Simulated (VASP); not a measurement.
A run of VASP 6.6.1 is set up as follows.

The input POSCAR:

```
Ge
1.0
    0.0000000000      2.8290000000      2.8290000000
    2.8290000000      0.0000000000      2.8290000000
    2.8290000000      2.8290000000      0.0000000000
Ge
2
Direct
    0.0000000000      0.0000000000      0.0000000000
    0.2500000000      0.2500000000      0.2500000000
```

The input INCAR.step1:

```
PREC = Accurate ; ENCUT = 550
ISMEAR = 0 ; SIGMA = 0.01
LREAL = False ; LASPH = True
NELM = 120 ; NBANDS = 21
GGA = PE ; ALGO = Normal
EDIFF = 1E-5 ; LWAVE = True
LCHARG = False ; GGA_COMPAT = False
```

Contents of INCAR.step2:

```
PREC = Accurate ; ENCUT = 550
EDIFF = 1E-6 ; ISMEAR = 0
SIGMA = 0.01 ; LREAL = False
LASPH = True ; NELM = 120
ALGO = Normal ; ISIF = 2
LWAVE = False ; LCHARG = True
METAGGA = R2SCAN ; LMIXTAU = True
LELF = True ; LVHAR = True
NBANDS = 21 ; ISTART = 1
GGA_COMPAT = False
```

KPOINTS

```
Automatic mesh
0
Gamma
  10 10 10
```

Potentials or basis: VASP PAW PBE potentials, release 64 (Ge_d).

Command:

```sh
$ cat potpaw_PBE.64/Ge_d/POTCAR > POTCAR
$ cp INCAR.step1 INCAR
$ mpirun -np 1 vasp_std > vasp.out
$ cp INCAR.step2 INCAR
$ mpirun -np 1 vasp_std > vasp.out
```

Q: Predict the band gap on the k mesh.

A: 0.40 eV.

Q: Predict the pressure.

A: 0.8 GPa.

Caveat: the PAW data sets were made with another functional, which shifts forces and pressure a little. A k mesh can miss the band edges.

The r2SCAN single point behind this (2 atoms in its input) took 2 min of wall time on one MPI rank of Intel Xeon (Emerald Rapids). The host was shared with other jobs, which can slow a run.
